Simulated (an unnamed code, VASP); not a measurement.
# Two plane-wave programs on InP

```
CELL_PARAMETERS angstrom
4.07900 0.00000 0.00000
-2.03950 3.53252 0.00000
0.00000 0.00000 28.00000
ATOMIC_POSITIONS crystal
In 0.33333 0.66667 0.50511
P 0.66667 0.33333 0.49489
```

Alike in both runs: task single point; functional LDA; k mesh 9 × 9 × 1; occupations gaussian, width 0.02 eV; no spin polarisation.

|  | VASP | unnamed code |
| --- | --- | --- |
| version | VASP 6.6.1 | unnamed code |
| potentials or method | VASP PAW LDA potentials, release 64 (In_d, P) | scalar-relativistic, plane waves, PAW |
| plane-wave cutoff (eV) | 400 | 420 |
| valence electrons in the cell | 18 | 18 |

|  | VASP | unnamed code | unnamed code less VASP |
| --- | --- | --- | --- |
| gap on the k mesh at the Fermi level (eV) | 1.24 | 1.21 | -0.039 |
| least direct gap on the mesh (eV) | 1.53 | 1.50 | -0.024 |
| rms of the force components (eV/Å) | 0.117 | 0.120 | +0.0026 |

LDA's correlation is that of Perdew and Zunger in VASP and of Perdew and Wang (1992) in the unnamed code. Atom by atom the forces differ by 0.003 eV/Å (rms over components).

Run times:

|  | VASP | unnamed code |
| --- | --- | --- |
| wall time | not given | 6.3 s |
| run on | 1 core | 1 thread |
| processor | Intel Xeon 8481C | Arm Neoverse V2 |
| launch command | `mpirun -np 1 vasp_std > vasp.out` | `dft run input.yaml --threads 1 --pin off --max-ram 3072MiB --backend cpu --events-out ev --progress --plain --runs-dir out` |

Each time is that of a single run on a shared host, so it is rough. A run may also have computed things that aren't shown. The unnamed code was a development build. These times show the scale of the cost.
